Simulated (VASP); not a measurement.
# Rb3Cd (Fm-3m) in VASP: relaxation of cell and atoms with LDA

Aim: the relaxation of cell and atoms of Rb3Cd with LDA.

Everything below comes from runs of VASP 6.6.1. Logs are shortened: lines on timing, memory, paths and dates and some standing lists are left out, and cuts for length are marked.

### 1 The cell of the first run

The structure is cubic, space group Fm-3m (No. 225). The conventional cell has a = 10.002 Å, b = 10.002 Å, c = 10.002 Å, α = 90.00°, β = 90.00°, γ = 90.00°. Within 5.7 Å of Rb (site symmetry -43m) lie 10 Rb at 4.33 to 5.00 Å and 4 Cd at 4.33 Å. Within 5.7 Å of Rb (site symmetry m-3m) lie 8 Rb at 4.33 Å and 6 Cd at 5.00 Å. Within 5.7 Å of Cd (site symmetry m-3m) lie 14 Rb at 4.33 to 5.00 Å.

### 2 Relaxation of cell and atoms, LDA

File INCAR:

```
  PREC = Accurate
  ENCUT = 500
  EDIFF = 1E-7
  ISMEAR = -1
  SIGMA = 0.05
  LREAL = F
  LASPH = T
  NELM = 120
  ALGO = Normal
  ISIF = 3
  LWAVE = F
  LCHARG = F
  IBRION = 2
  NSW = 50
  EDIFFG = -0.03
  GGA_COMPAT = F
  NELMIN = 4
```

File KPOINTS:

```
Automatic mesh
0
Gamma
  5 5 5
```

File POSCAR:

```
Rb3Cd
1.0
    0.0000000000      5.0010060000      5.0010060000
    5.0010060000      0.0000000000      5.0010060000
    5.0010060000      5.0010060000      0.0000000000
Rb Cd
3 1
Direct
    0.2500000000      0.2500000000      0.2500000000
    0.7500000000      0.7500000000      0.7500000000
    0.5000000000      0.5000000000      0.5000000000
    0.0000000000      0.0000000000      0.0000000000
```

Potentials or basis: VASP PAW LDA potentials, release 64 (Rb_sv, Cd).

The run is started by

```sh
cat potpaw_LDA.64/Rb_sv/POTCAR potpaw_LDA.64/Cd/POTCAR > POTCAR
mpirun -np 1 vasp_std > vasp.out
```

OUTCAR:

```text
PREC = Accurate
   ENCUT = 500
   EDIFF = 1E-7
   ISMEAR = -1
   LREAL = F
   LASPH = T
   NELM = 120
   ISIF = 3
   IBRION = 2
   NSW = 50
   EDIFFG = -0.03
   NELMIN = 4

 ion  position               nearest neighbor table
   1  0.250  0.250  0.250-   4 4.33   4 4.33   4 4.33   3 4.33   4 4.33   3 4.33   3 4.33   3 4.33
                             2 5.00   2 5.00   2 5.00   2 5.00   2 5.00   2 5.00
   2  0.750  0.750  0.750-   3 4.33   3 4.33   3 4.33   3 4.33   4 4.33   4 4.33   4 4.33   4 4.33
                             1 5.00   1 5.00   1 5.00   1 5.00   1 5.00   1 5.00
   3  0.500  0.500  0.500-   1 4.33   1 4.33   1 4.33   1 4.33   2 4.33   2 4.33   2 4.33   2 4.33

   4  0.000  0.000  0.000-   2 4.33   2 4.33   2 4.33   1 4.33   2 4.33   1 4.33   1 4.33   1 4.33

  LATTYP: Found a face centered cubic cell.
 ALAT       =    10.0020120000

  Lattice vectors:

 A1 = (   0.0000000000,   5.0010060000,   5.0010060000)
 A2 = (   5.0010060000,   0.0000000000,   5.0010060000)
 A3 = (   5.0010060000,   5.0010060000,   0.0000000000)

Analysis of symmetry for initial positions (statically):
=====================================================================
 Subroutine PRICEL returns:
 Original cell was already a primitive cell.

 Routine SETGRP: Setting up the symmetry group for a
 face centered cubic supercell.

 Subroutine GETGRP returns: Found 48 space group operations
 (whereof 48 operations were pure point group operations)
 out of a pool of 48 trial point group operations.

The static configuration has the point symmetry O_h .

Analysis of symmetry for dynamics (positions and initial velocities):
=====================================================================
 Subroutine PRICEL returns:
 Original cell was already a primitive cell.

 Routine SETGRP: Setting up the symmetry group for a
 face centered cubic supercell.

 Subroutine GETGRP returns: Found 48 space group operations
 (whereof 48 operations were pure point group operations)
 out of a pool of 48 trial point group operations.

The dynamic configuration has the point symmetry O_h .

 Subroutine INISYM returns: Found 48 space group operations
 (whereof 48 operations are pure point group operations),
 and found     1 'primitive' translations

----------------------------------------------------------------------------------------

                                     Primitive cell

  volume of cell :     250.1509

  direct lattice vectors                    reciprocal lattice vectors
     0.000000000  5.001006000  5.001006000    -0.099979884  0.099979884  0.099979884
     5.001006000  0.000000000  5.001006000     0.099979884 -0.099979884  0.099979884
     5.001006000  5.001006000  0.000000000     0.099979884  0.099979884 -0.099979884

  length of vectors
     7.072490511  7.072490511  7.072490511     0.173170239  0.173170239  0.173170239

  position of ions in fractional coordinates (direct lattice)
     0.250000000  0.250000000  0.250000000
     0.750000000  0.750000000  0.750000000
     0.500000000  0.500000000  0.500000000
     0.000000000  0.000000000  0.000000000

  ion indices of the primitive-cell ions
   primitive index   ion index
                 1           1
                 2           2
                 3           3
                 4           4

----------------------------------------------------------------------------------------

 KPOINTS: Automatic mesh

Automatic generation of k-mesh.
 Grid dimensions read from file:
 generate k-points for:    5    5    5

 Generating k-lattice:

  Cartesian coordinates                     Fractional coordinates (reciprocal lattice)
    -0.019995977  0.019995977  0.019995977     0.200000000  0.000000000  0.000000000
     0.019995977 -0.019995977  0.019995977     0.000000000  0.200000000  0.000000000
     0.019995977  0.019995977 -0.019995977     0.000000000  0.000000000  0.200000000

  Length of vectors
     0.034634048  0.034634048  0.034634048

  Shift w.r.t. Gamma in fractional coordinates (k-lattice)
     0.000000000  0.000000000  0.000000000

 Subroutine IBZKPT returns following result:
 ===========================================

 Found     10 irreducible k-points:

 Following reciprocal coordinates:
            Coordinates               Weight
  0.000000  0.000000  0.000000      1.000000
  0.200000  0.000000  0.000000      8.000000
  0.400000  0.000000  0.000000      8.000000
  0.200000  0.200000  0.000000      6.000000
  0.400000  0.200000  0.000000     24.000000
 -0.400000  0.200000  0.000000     24.000000
 -0.200000  0.200000  0.000000     12.000000
  0.400000  0.400000  0.000000      6.000000
 -0.400000  0.400000  0.000000     12.000000
 -0.400000  0.400000  0.200000     24.000000
   k-points           NKPTS =     10   k-points in BZ     NKDIM =     10   number of bands    NBANDS=     23
   number of dos      NEDOS =    301   number of ions     NIONS =      4
   total plane-waves  NPLWV = 157464
   dimension x,y,z NGX =    54 NGY =   54 NGZ =   54
   dimension x,y,z NGXF=   108 NGYF=  108 NGZF=  108
   ions per type =               3   1
   NGX,Y,Z   is equivalent  to a cutoff of  12.69, 12.69, 12.69 a.u.
   NGXF,Y,Z  is equivalent  to a cutoff of  25.39, 25.39, 25.39 a.u.
 SYSTEM =  unknown system
   PREC   = accura    normal or accurate (medium, high low for compatibility)
   ISTART =      0    job   : 0-new  1-cont  2-samecut
   ICHARG =      2    charge: 1-file 2-atom 10-const
   ISPIN  =      1    spin polarized calculation?
   LNONCOLLINEAR =      F non collinear calculations
   LSORBIT =      F    spin-orbit coupling
   LASPH  =      T    aspherical Exc in radial PAW
   ENCUT  =  500.0 eV  36.75 Ry    6.06 a.u.  12.89 12.89 12.89*2*pi/ulx,y,z
   NELM   =    120;   NELMIN=  4; NELMDL= -5     # of ELM steps
   EDIFF  = 0.1E-06   stopping-criterion for ELM
   LREAL  =      F    real-space projection
   EDIFFG = -.3E-01   stopping-criterion for IOM
   NSW    =     50    number of steps for IOM
   IBRION =      2    ionic relax: 0-MD 1-quasi-New 2-CG
   NFREE  =      1    steps in history (QN), initial steepest desc. (CG)
   ISIF   =      3    stress and relaxation
   ISYM   =      2    0-nonsym 1-usesym 2-fastsym
   POTIM  = 0.5000    time-step for ionic-motion
   TEBEG  =    0.0;   TEEND  =   0.0 temperature during run
   PSTRESS=    0.0 pullay stress
   NELECT =      39.0000    total number of electrons
   NUPDOWN=      -1.0000    fix difference up-down
   EMIN   =  10.00;   EMAX   =-10.00  energy-range for DOS
   EFERMI =   0.00;   METHOD = LEGACY
   ISMEAR =    -1;   SIGMA  =   0.05  broadening in eV -4-tet -1-fermi 0-gaus
   EFERMI_NEDOS =   21; number of points for ismear=-14 and -15
   IALGO  =     38    algorithm
   IMIX   =      4    mixing-type and parameters
     AMIX     =   0.40;   BMIX     =  1.00
     AMIX_MAG =   1.60;   BMIX_MAG =  1.00
  volume/ion in A,a.u.               =      62.54       422.03
  Fermi-wavevector in a.u.,A,eV,Ry     =   0.881108  1.665052 10.562893  0.776351
  Thomas-Fermi vector in A             =   2.001559
   LORBIT       =      0    0 simple, 1 ext, 2 COOP (PROOUT), +10 PAW based schemes
   GGA     = CA    functional components
   LHFCALC =     F    Hartree Fock is set to
   AEXX    =    0.0000 exact exchange contribution
   IVDW    =     0    specifies the selected vdW correction
   LEPSILON=     F    determine dielectric tensor
   LRPA    =     F    only Hartree local field effects (RPA)
 conjugate gradient relaxation of ions
 non-spin polarized calculation
  energy-cutoff  :      500.00
  volume of cell :      250.15
 maximum number of plane-waves:      6389
 NGX is ok and might be reduce to    54

--------------------------------------- Ionic step        1  -------------------------------------------

 number of electron      39.0000002 magnetization

 Free energy of the ion-electron system (eV)
  ---------------------------------------------------
  ext. energy  EPLUGINS =         0.00000000
  ---------------------------------------------------
  free energy    TOTEN  =        -4.21878974 eV

  energy without entropy =       -4.20054787  energy(sigma->0) =       -4.20966880

------------------------ aborting loop because EDIFF is reached ----------------------------------------

  FORCE on cell =-STRESS in cart. coord.  units (eV):
  Direction    XX          YY          ZZ          XY          YZ          ZX
  --------------------------------------------------------------------------------------
  -------------------------------------------------------------------------------------
  Total       -1.2983051     -1.2983051     -1.2983051      0.0000000     -0.0000000      0.0000000
  in kB       -8.3154399     -8.3154399     -8.3154399      0.0000000     -0.0000000      0.0000000
  external PRESSURE =      -8.3154399 kB  Pullay stress =       0.0000000 kB
[... 137 lines left out ...]
  energy  without entropy=       -4.2339871779  energy(sigma->0) =       -4.24106097

--------------------------------------- Ionic step        5  -------------------------------------------

 number of electron      39.0000000 magnetization

 Free energy of the ion-electron system (eV)
  ---------------------------------------------------
  ext. energy  EPLUGINS =         0.00000000
  ---------------------------------------------------
  free energy    TOTEN  =        -4.38152303 eV

  energy without entropy =       -4.36692428  energy(sigma->0) =       -4.37422366

 E-fermi :   0.9673     XC(G=0):  -7.4142

 val. band max:        0.7813043630   @ k =  -0.4000   0.2000   0.0000
 cond. band min:       1.0885105157   @ k =   0.4000   0.2000   0.0000
 fundamental gap:      0.3072061527
 Fermi energy:         0.9673321254

 k-point     1 :       0.0000    0.0000    0.0000
  band No.  band energies     occupation
      1     -27.9978      2.00000
      2     -27.5235      2.00000
      3     -27.5132      2.00000
      4     -12.2116      2.00000
      5     -12.2116      2.00000
      6     -12.2116      2.00000
[... 280 lines left out ...]
  FREE ENERGIE OF THE ION-ELECTRON SYSTEM (eV)
  ---------------------------------------------------
  free  energy   TOTEN  =        -4.3815230286 eV

  energy  without entropy=       -4.3669242820  energy(sigma->0) =       -4.37422366

 reached required accuracy - stopping structural energy minimisation
```

Run time: 6.5 min. Hardware: 1 thread of Intel Xeon 8481C, shared host; peak memory 0.34 GiB.

Results:

```
Free energy                           : -4.3815 eV
Relaxed volume                        : 50.47 Å³/atom
Relaxed cell                          : a = 6.585 Å, b = 6.585 Å, c = 6.585 Å, α = 60.00°, β = 60.00°, γ = 60.00°
Space group after relaxing (to 0.1 Å) : Fm-3m (No. 225)
Energy gained by relaxing             : 40.7 meV/atom
Ionic steps                           : 5
Pressure after relaxing               : -0.1 GPa
Band gap on the k mesh                : zero (an odd number of electrons rules out a gap without spin polarisation)
```

Step by step:
```tsv
step	energy change (eV)	largest force (eV/Å)	pressure (GPa)	volume (Å³)
1	0.0000	0.0000	-0.83	250.15
2	-0.0568	0.0000	-0.73	238.58
3	-0.1476	0.0000	-0.35	212.69
4	-0.0293	0.0000	1.56	166.67
5	-0.1627	0.0000	-0.09	201.86
```

Final structure:
```
CELL_PARAMETERS angstrom
0.00000 4.65596 4.65596
4.65596 0.00000 4.65596
4.65596 4.65596 0.00000
ATOMIC_POSITIONS crystal
Rb 0.25000 0.25000 0.25000
Rb 0.75000 0.75000 0.75000
Rb 0.50000 0.50000 0.50000
Cd 0.00000 0.00000 0.00000
```

Caveat: the volume moved by over 15 % at a fixed basis, so the end points are rough.

The gap in the log of VASP goes by the Fermi energy; the results here count the filled bands.